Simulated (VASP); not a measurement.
## BiS: relaxation of cell and atoms with HSE06

The system is BiS.

```
Bi S
1.0
     2.10927    1.21779    3.50049
    -2.10927    1.21779    3.50049
     0.00000   -2.43558    3.50049
Bi S
1 1
Direct
  0.00000 0.00000 0.00000
  0.50000 0.50000 0.50000
```

```
Program                            : VASP 6.6.1
Task                               : relaxation of cell and atoms
Functional                         : HSE06
Potentials or basis                : VASP PAW PBE potentials, release 64 (Bi_d, S)
Cutoff                             : 600 eV
k mesh                             : 4 × 4 × 4
Occupations                        : fermi-dirac, width 0.05 eV
Spin                               : no spin polarisation
Dipole correction                  : no
Grid for exact exchange (PRECFOCK) : Normal
Further INCAR settings             : ALGO = Normal; EDIFF = 1e-07; IBRION = 2; EDIFFG = -0.01; NSW = 60; ISIF = 3
Share of exact exchange            : 0.25
Screening parameter                : 0.2079 1/Å
```

```json
{
 "Relaxed volume": "25.57 Å³/atom",
 "Relaxed cell": "a = 4.198 Å, b = 4.198 Å, c = 4.198 Å, α = 59.02°, β = 59.02°, γ = 59.02°",
 "Space group after relaxing (to 0.1 Å)": "R-3m (No. 166)",
 "Energy gained by relaxing": "15.2 meV/atom",
 "Ionic steps": "8",
 "Pressure after relaxing": "0.0 GPa",
 "Band gap on the k mesh": "zero (an odd number of electrons rules out a gap without spin polarisation)"
}
```

The path:
| step | energy change (eV) | largest force (eV/Å) | pressure (GPa) | volume (Å³) |
| --- | --- | --- | --- | --- |
| 1 | 0.0000 | 0.0000 | -3.35 | 53.95 |
| 2 | -0.0194 | 0.0000 | 2.33 | 49.66 |
| 3 | -0.0303 | 0.0000 | 0.00 | 51.20 |
| 4 | -0.0302 | 0.0000 | -0.07 | 51.25 |
| 5 | -0.0303 | 0.0000 | -0.08 | 51.25 |
| 6 | -0.0303 | 0.0000 | -0.08 | 51.24 |
| 7 | -0.0303 | 0.0000 | -0.07 | 51.22 |
| 8 | -0.0303 | 0.0000 | 0.05 | 51.14 |

Final structure:
```yaml
crystal:
  lattice:
    - [2.06781, 1.19385, 3.45258]
    - [-2.06781, 1.19385, 3.45258]
    - [0.00000, -2.38770, 3.45258]
  atoms:
    - { symbol: Bi, position: [0.00000, 0.00000, 0.00000] }
    - { symbol: S, position: [0.50000, 0.50000, 0.50000] }
```

Levels at points of the mesh, in eV from the Fermi level:
```tsv
k point	band 7	band 8	band 9	band 10	band 11	band 12	band 13	band 14
(0.00, 0.00, 0.00)	-9.81	-4.45	-4.24	-4.24	3.09	3.09	3.13	5.32
(0.50, 0.00, 0.00)	-13.13	-3.87	-3.80	-2.41	-1.75	-0.49	-0.40	7.70
(0.50, 0.50, 0.00)	-11.58	-7.88	-5.96	-5.80	2.48	3.93	3.94	4.39
(0.50, 0.50, 0.50)	-13.24	-3.75	-3.75	-2.28	-1.56	-0.26	-0.26	7.66
```

Run time: 95 min on 1 thread of AMD EPYC 9R45 96-Core Processor (Zen 5), on a shared host, peak memory 0.31 GiB.

Caveat: the k points lie up to 0.46 Å⁻¹ apart in the final cell, too coarse for converged energies and pressures of a metal; the PAW data sets were made with another functional, which shifts forces and pressure a little; spin-orbit coupling is left out, which moves the levels of the heavy elements; an odd number of electrons without spin polarisation forces a metal; a magnetic or distorted state may lie lower.
